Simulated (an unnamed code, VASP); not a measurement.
Two plane-wave programs on CaO

POSCAR

```
CaO
1.0
    0.0000000000      2.2580126938      2.3975501103
    2.2580126938      0.0000000000      2.3975501103
    2.2580126938      2.2580126938      0.0000000000
Ca O
1 1
Direct
    0.0000000000      0.0000000000      0.0000000000
    0.5000000000      0.5000000000      0.5000000000
```

The input INCAR.step1:

```
SYSTEM = CaO
ALGO = Normal ; EDIFF = 1E-5
ENCUT = 520 ; GGA = PE
ISIF = 2 ; ISMEAR = 0
LASPH = .TRUE. ; LREAL = .FALSE.
LWAVE = .TRUE. ; NBANDS = 15
NELM = 60 ; PREC = Accurate
SIGMA = 0.01
```

INCAR.step2

```
SYSTEM = CaO
ALGO = Normal ; EDIFF = 1E-7
ENCUT = 520 ; GGA = PE
HFSCREEN = 0.2079 ; ISIF = 2
ISMEAR = 0 ; ISTART = 1
LASPH = .TRUE. ; LCHARG = .TRUE.
LELF = .TRUE. ; LHFCALC = .TRUE.
LREAL = .FALSE. ; LVHAR = .TRUE.
LWAVE = .FALSE. ; NBANDS = 15
NELM = 60 ; PREC = Accurate
PRECFOCK = Normal ; SIGMA = 0.01
```

Contents of KPOINTS:

```
k-points
0
G
  6 6 6
  0 0 0
```

Input for the unnamed code:

```yaml
crystal:
  lattice:
    - [0.0, 2.2580126938, 2.3975501103]
    - [2.2580126938, 0.0, 2.3975501103]
    - [2.2580126938, 2.2580126938, 0.0]
  atoms:
    - { symbol: Ca, position: [0.0, 0.0, 0.0] }
    - { symbol: O, position: [0.5, 0.5, 0.5] }
kpoints:
  mp_grid: { grid: [6, 6, 6] }
  band_path:
    path:
      - [0.0, 0.0, 0.0]
      - [0.5, 0.0, 0.5]
      - [0.625, 0.25, 0.625]
      - [0.375, 0.375, 0.75]
      - [0.5, 0.5, 0.5]
      - [0.5, 0.25, 0.75]
      - [0.0, 0.5, 0.5]
    npoints: 1
hamiltonian:
  xc: hse06
scf:
  occupations: { method: fixed }
  n_extra_bands: 4
output:
  forces: true
  stress: true
  eigenvalues: true
  write_density: true
  write_potential: true
  elf: true
  volumetric_format: npy
```

Change from the starting cell: biaxial_xy strain -5.8%.

Alike in both runs: task single point; functional HSE06; k mesh 6 × 6 × 6; no spin polarisation.

|  | VASP | unnamed code |
| --- | --- | --- |
| version | VASP 6.6.1 | unnamed code |
| potentials or method | VASP PAW PBE potentials, release 64 (Ca_sv, O) | plane waves, PAW |
| plane-wave cutoff (eV) | 520 | 420 |
| occupations | gaussian, width 0.01 eV | fixed |
| valence electrons in the cell | 16 | 16 |

The unnamed code gave:

| Item | Value |
| --- | --- |
| gap on the k mesh at the Fermi level (eV) | 5.15 |
| pressure (GPa) | 19.4 |
| traceless stress, the component that is largest in VASP (GPa) | -11.07 |

Question: What did VASP give for the same quantities?

Answer: gap on the k mesh at the Fermi level (eV): 5.13; pressure (GPa): 20.7; traceless stress, the component that is largest in VASP (GPa): -11.54.

The unnamed code's warnings: stress exchange threshold loose, stress scf threshold loose.

How long it took:

|  | unnamed code | VASP |
| --- | --- | --- |
| wall time | 30 s | not given |
| run on | 4 threads | 1 core |
| processor | not recorded | Intel Xeon Platinum 8375C (Ice Lake) |
| launch command | `dft run input.yaml --threads 4 --pin off --max-ram 3686MiB --backend cpu --events-out ev --progress --plain --runs-dir out` | `mpirun -np 1 vasp_std > vasp.out` |

Each time is that of a single run on a shared host, so it is rough. A time includes anything else that the run computed. The unnamed code was a development build.
